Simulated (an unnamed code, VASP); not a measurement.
One calculation of Cr, two programs

```
CELL_PARAMETERS angstrom
2.43601 0.00000 0.00000
-1.21800 2.10965 0.00000
0.00000 0.00000 4.34540
ATOMIC_POSITIONS crystal
Cr 0.33333 0.66667 0.25000
Cr 0.66667 0.33333 0.75000
```

Alike in both runs: task single point; functional LDA; k mesh 17 × 17 × 8; occupations fermi-dirac, width 0.1 eV; no spin polarisation.

|  | VASP | unnamed code |
| --- | --- | --- |
| version | VASP 6.6.1 | unnamed code |
| potentials or method | VASP PAW LDA potentials, release 64 (Cr_pv), cutoff 520 eV | plane waves (420 eV) with PAW, scalar-relativistic |
| valence electrons in the cell | 24 | 28 |

VASP gave:

```
pressure (GPa)                                                : 0.1
traceless stress, the component that is largest in VASP (GPa) : 0.01
```

**Question.** Estimate the unnamed code's values.

**Answer.** Pressure (GPa): 0.0; traceless stress, the component that is largest in VASP (GPa): 0.05.

LDA's correlation is that of Perdew and Zunger in VASP and of Perdew and Wang (1992) in the unnamed code. VASP's potentials hold 24 valence electrons a cell and the unnamed code's 28, so a difference there can come from the potentials and not from the codes.
